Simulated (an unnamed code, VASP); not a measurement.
# One calculation of Co, two programs

File INCAR:

```
PREC = Accurate
ENCUT = 520
EDIFF = 1E-6
ISMEAR = -1
SIGMA = 0.1
LREAL = F
LASPH = T
NELM = 100
ALGO = Normal
ISIF = 2
LWAVE = F
LCHARG = F
GGA = CA
NBANDS = 10
```

Contents of KPOINTS:

```
regular mesh
0
Gamma
  18 18 18
```

The input POSCAR:

```
Co
1.0
    0.0000000000      1.6876096372      1.6876096372
    1.6876096372      0.0000000000      1.6876096372
    1.6876096372      1.6876096372      0.0000000000
Co
1
Direct
    0.0000000000      0.0000000000      0.0000000000
```

Input for the unnamed code:

```yaml
crystal:
  lattice:
    - [0.0, 1.6876096372, 1.6876096372]
    - [1.6876096372, 0.0, 1.6876096372]
    - [1.6876096372, 1.6876096372, 0.0]
  atoms:
    - { symbol: Co, position: [0.0, 0.0, 0.0] }
hamiltonian:
  xc: lda
  pseudopotentials:
    kind: paw
    paw:
      Co: "pseudopotentials/Co.paw"
basis:
  ecutwfc: 420
  fft_grid_basis: typed
kpoints:
  mp_grid: { grid: [18, 18, 18], shift: [0, 0, 0] }
magnetization:
  spin_polarized: false
scf:
  occupations: { method: fermi_dirac, width: 0.1 }
  lower_state_search: "off"
output:
  stress: true
```

Alike in both runs: task single point; functional LDA; k mesh 18 × 18 × 18; occupations fermi-dirac, width 0.1 eV; no spin polarisation.

```csv
,VASP,unnamed code
version,VASP 6.6.1,unnamed code
potentials or method,"VASP PAW LDA potentials, release 64 (Co), cutoff 520 eV","plane waves (420 eV) with PAW, scalar-relativistic"
valence electrons in the cell,9,17
```

|  | VASP | unnamed code | unnamed code less VASP |
| --- | --- | --- | --- |
| pressure (GPa) | -0.9 | 0.0 | +0.89 |

LDA's correlation is that of Perdew and Zunger in VASP and of Perdew and Wang (1992) in the unnamed code. VASP's potentials hold 9 valence electrons a cell and the unnamed code's 17, so a difference there can come from the potentials and not from the codes.

Run times:

- unnamed code: 0.78 s of wall time on 2 threads of an Intel Xeon Platinum 8559C (Emerald Rapids).

Each run was timed once on a host shared with other jobs, which can slow it. A run may also have computed things that aren't shown. The unnamed code was a development build.
